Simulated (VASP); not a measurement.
P: single point with PBE

P:

```xyz
8
Lattice="-4.9880 4.9880 4.9880 4.9880 -4.9880 4.9880 4.9880 4.9880 -4.9880" Properties=species:S:1:pos:R:3 pbc="T T T"
P    -1.1499    1.1499    1.1499
P     3.8380    3.8380    3.8380
P     1.1499   -1.1499    1.1499
P     1.1499    1.1499   -1.1499
P     3.8380   -3.8380    3.8380
P     1.1499    1.1499    1.1499
P    -3.8380    3.8380    3.8380
P     3.8380    3.8380   -3.8380
```

The cell was generated, and may not be a known phase.

* Program: VASP 6.6.1
* Task: single point
* Functional: PBE
* Potentials or basis: VASP PAW PBE potentials, release 64 (P)
* Cutoff: 520 eV
* k mesh: 6 × 6 × 6
* Occupations: gaussian, width 0.02 eV
* Spin: no spin polarisation

```json
{"Pressure": "-0.1 GPa", "Largest force": "0.067 eV/Å", "Band gap on the k mesh": "1.01 eV"}
```

Forces in eV/Å, atoms in the order of the input:
```
P    0.039 -0.039 -0.039
P    0.039  0.039  0.039
P   -0.039  0.039 -0.039
P   -0.039 -0.039  0.039
P    0.039 -0.039  0.039
P   -0.039 -0.039 -0.039
P   -0.039  0.039  0.039
P    0.039  0.039 -0.039
```

Levels at points of the mesh, in eV from the valence-band top:
| k point | band 16 | band 17 | band 18 | band 19 | band 20 | band 21 | band 22 | band 23 | band 24 | band 25 |
| --- | --- | --- | --- | --- | --- | --- | --- | --- | --- | --- |
| (0.00, 0.00, 0.00) | -1.90 | -1.90 | -0.33 | -0.33 | -0.33 | 1.13 | 1.13 | 1.13 | 3.46 | 3.46 |
| (0.50, 0.00, 0.00) | -2.04 | -1.90 | -0.33 | -0.17 | 0.00 | 1.01 | 1.14 | 1.17 | 3.23 | 3.33 |
| (0.50, 0.50, 0.50) | -2.19 | -2.19 | -0.01 | -0.01 | -0.01 | 1.16 | 1.16 | 1.16 | 3.31 | 3.31 |

Wall time 8.5 min on 1 thread of Oxide Virtual Turin-like Processor, on a shared host, peak memory 0.59 GiB.

Caveat: this functional lacks dispersion, which holds the molecules together, so the pressure and a relaxed volume are unreliable. A k mesh can miss the band edges.
